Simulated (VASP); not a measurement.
# SbSe2: single point with PBE

System: SbSe2, a sheet with vacuum.

```xyz
3
Lattice="4.1166 0.0000 0.0000 -2.0583 3.5651 0.0000 0.0000 0.0000 18.0000" Properties=species:S:1:pos:R:3 pbc="T T T"
Sb    0.0000    0.0000    9.0000
Se    0.0000    2.3767    7.3528
Se    2.0583    1.1884   10.6472
```

The cell was generated, and may not be a known phase.

```yaml
Program: VASP 6.6.1
Task: single point
Functional: PBE
Potentials_or_basis: VASP PAW PBE potentials, release 64 (Sb, Se)
Cutoff: 400 eV
k_mesh: 6 × 6 × 1
Occupations: gaussian, width 0.1 eV
Spin: no spin polarisation
```

| Quantity | Value |
| --- | --- |
| Largest force | 0.402 eV/Å |
| Band gap on the k mesh | zero (an odd number of electrons rules out a gap without spin polarisation) |

Forces in eV/Å, atoms in the order of the input:
```
Sb   0.000  0.000  0.000
Se   0.000  0.000  0.402
Se   0.000  0.000 -0.402
```

Levels at points of the mesh, in eV from the Fermi level:
| k point | band 7 | band 8 | band 9 | band 10 | band 11 | band 12 |
| --- | --- | --- | --- | --- | --- | --- |
| (0.00, 0.00, 0.00) | -0.83 | -0.83 | -0.41 | 1.11 | 2.32 | 2.32 |
| (0.50, 0.00, 0.00) | -1.11 | -0.93 | -0.69 | 2.44 | 3.48 | 3.83 |

Run time: 60 s on 1 thread of Intel(R) Xeon(R) Processor (Emerald Rapids), with other jobs on the host, peak memory 0.28 GiB.

Caveat: spin-orbit coupling is left out, which moves the levels of the heavy elements; an odd number of electrons without spin polarisation forces a metal; a magnetic or distorted state may lie lower.
